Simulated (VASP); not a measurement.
Input of a VASP 6.6.1 run:

File INCAR:

```
SYSTEM = Pt5Se9
PREC = Accurate
ENCUT = 520
EDIFF = 1E-6
ISMEAR = 0
SIGMA = 0.01
LREAL = Auto
LASPH = .True.
NELM = 150
ALGO = Normal
ISIF = 2
LWAVE = .False.
LCHARG = .False.
ISPIN = 2
MAGMOM = 0 0 0 0.111 0.111 0 0 0 0 0.111 0 0 0.111 0.111 0 0 0.111 0 0 0 0 0 0.111 0 0 0.111 0 0.111
LORBIT = 11
LMAXMIX = 4
GGA = PE
NBANDS = 128
NELECT = 207.0
LUSENCCL = .False.
```

File KPOINTS:

```
Automatic mesh
0
Gamma
  2 2 2
  0.5 0.5 0.5
```

File POSCAR:

```
Pt5Se9
1.0
   -5.6273392766     -3.2489458462      6.5013337589
    5.6273392766     -3.2489458462      6.5013337589
    0.0000000000      6.4978916924      6.5013337589
Pt Se
10 18
Direct
    0.6703168920      0.3357213767      0.0006433607
    0.6703133012      0.0019994582      0.3343668242
    0.3377946558      0.6656531518     -0.0040641209
    1.0108029166      1.0075873315      0.0062245884
    0.3367691692      0.3286845423      0.3273316639
    0.6715829142      0.6637184421      0.6623631426
    0.3377928521     -0.0027070773      0.6642960052
    1.0044080228      0.6633582329      0.3250196219
    1.0044100387      0.3263771861      0.6620072992
    0.0397559147      0.2037475922      0.2023590353
    0.7147848464      0.7120977901      0.3725255137
    0.7147866944      0.3738786601      0.7107425010
    0.3830363750      0.0392921905      0.3741970603
    0.0500971641      0.3659917627      0.3646685659
    0.3822460453      0.7084523346      0.7070955093
    0.7202972374      0.0466446656      0.0452913233
    0.3830402268      0.3755516244      0.0379320004
    0.0485069451      0.0393844223      0.7185174136
    0.0485063842      0.7198793279      0.0380281692
    0.6238939902      0.2911025492      0.2897491006
    0.6258717443      0.9528134404      0.6225660232
    0.2924577646      0.6176493281      0.2853095766
    0.9570576086      0.9585500843      0.3007254777
    0.2924588217      0.2866654112      0.6162976068
    0.6258765647      0.6239197257      0.9514568801
    0.3012274485      0.9542865146      0.9529271672
    0.9617083157      0.6148094884      0.6134562729
    0.9570656574      0.3020594540      0.9571693774
```

Potentials or basis: VASP PAW PBE potentials, release 64 (Pt, Se).

Launch:

```bash
$ cat potpaw_PBE.64/Pt/POTCAR potpaw_PBE.64/Se/POTCAR > POTCAR
$ mpirun -np 1 vasp_std > vasp.out
```

Q: Estimate the net moment.

A: 0.00 μB per cell.

Q: Predict the largest force.

A: 0.011 eV/Å.

Forces on the atoms (eV/Å):
```
Pt  -0.001 -0.002  0.001
Pt   0.002  0.000  0.003
Pt   0.005 -0.002  0.000
Pt  -0.001  0.002 -0.006
Pt   0.001  0.000 -0.001
Pt   0.000 -0.002 -0.002
Pt  -0.003  0.009 -0.004
Pt   0.000 -0.005 -0.001
Pt  -0.004  0.003 -0.001
Pt  -0.010  0.001  0.004
Se  -0.002  0.000  0.004
Se   0.003  0.003  0.008
Se   0.000 -0.006  0.006
Se   0.010  0.002  0.004
Se  -0.001 -0.005  0.008
Se  -0.005  0.000 -0.001
Se   0.000  0.005  0.005
Se   0.003 -0.001  0.007
Se   0.001 -0.003  0.006
Se  -0.006 -0.001 -0.002
Se   0.003 -0.006  0.001
Se  -0.003  0.005 -0.009
Se   0.001  0.000 -0.008
Se  -0.003 -0.003 -0.009
Se   0.003 -0.002 -0.001
Se   0.004  0.000 -0.004
Se  -0.001  0.004 -0.005
Se   0.005  0.002 -0.006
```

Caveat: the k points lie up to 0.36 Å⁻¹ apart; the cell carries a net charge on a neutralising background, which shifts energy and pressure; the cell differs from its parent crystal (with an interstitial atom, then relaxed in part).

The PBE single point behind this (28 atoms in its input) needed 3.3 min (wall time) on one NVIDIA H100 GPU, with one MPI rank of AMD EPYC 7R13 (Zen 3). The host and GPU were shared with other jobs.
